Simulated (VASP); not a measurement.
## CrAs3Rh: single point with r2SCAN

CrAs3Rh:

```
Cr As Rh
1.0
     4.35199    0.00000    0.00000
     0.00000    4.35199    0.00000
     0.00000    0.00000    4.35199
Cr As Rh
1 3 1
Cartesian
  2.1760 2.1760 2.1760
  0.0000 2.1760 2.1760
  2.1760 0.0000 2.1760
  2.1760 2.1760 0.0000
  0.0000 0.0000 0.0000
```

```json
{
  "Program": "VASP 6.6.1",
  "Task": "single point",
  "Functional": "r2SCAN",
  "Potentials or basis": "VASP PAW PBE potentials, release 64 (Cr_pv, As, Rh_pv)",
  "Cutoff": "550 eV",
  "k mesh": "4 × 4 × 4",
  "Occupations": "gaussian, width 0.1 eV",
  "Spin": "collinear spin, ferromagnetic start",
  "Starting moments": "[3.0, 0.0, 0.0, 0.0, 0.0] μB",
  "Dipole correction": "no",
  "Further INCAR settings": "ALGO = Normal; EDIFF = 1e-06; NBANDS = 33"
}
```

```json
{
 "Pressure": "17.5 GPa",
 "Band gap on the k mesh": "zero (filled and empty bands overlap)",
 "Net moment": "0.00 μB per cell",
 "Valence electrons inside the program's atomic spheres": "Cr 11.84; As 2.85; Rh 13.68"
}
```

Levels at points of the mesh, in eV from the Fermi level:
Spin up:
```csv
k point,band 17,band 18,band 19,band 20,band 21,band 22,band 23,band 24,band 25,band 26
"(0.00, 0.00, 0.00)",-1.64,-0.83,-0.83,-0.83,-0.11,-0.11,-0.11,0.83,1.36,1.36
"(0.50, 0.00, 0.00)",-1.56,-1.42,-1.00,-0.75,-0.75,1.11,1.38,1.67,1.67,2.34
"(0.50, 0.50, 0.00)",-1.79,-1.25,-1.24,-0.96,-0.68,-0.68,0.46,2.36,2.80,2.80
"(0.50, 0.50, 0.50)",-1.05,-0.85,-0.85,-0.85,-0.20,0.78,0.78,0.78,3.36,3.36
```
Spin down:
| k point | band 19 | band 20 | band 21 | band 22 | band 23 | band 24 |
| --- | --- | --- | --- | --- | --- | --- |
| (0.00, 0.00, 0.00) | -0.83 | -0.83 | -0.11 | -0.11 | -0.11 | 0.83 |
| (0.50, 0.00, 0.00) | -1.00 | -0.75 | -0.75 | 1.11 | 1.38 | 1.67 |
| (0.50, 0.50, 0.00) | -1.24 | -0.96 | -0.68 | -0.68 | 0.46 | 2.36 |
| (0.50, 0.50, 0.50) | -0.85 | -0.85 | -0.20 | 0.78 | 0.78 | 0.78 |

Wall time 6 min on 1 thread of Intel Xeon 8481C, with other jobs on the host, peak memory 0.29 GiB.

Caveat: the k points lie up to 0.36 Å⁻¹ apart, too coarse for converged energies and pressures of a metal; the moments typed at the start vanished in this run; the PAW data sets were made with another functional, which shifts forces and pressure a little.
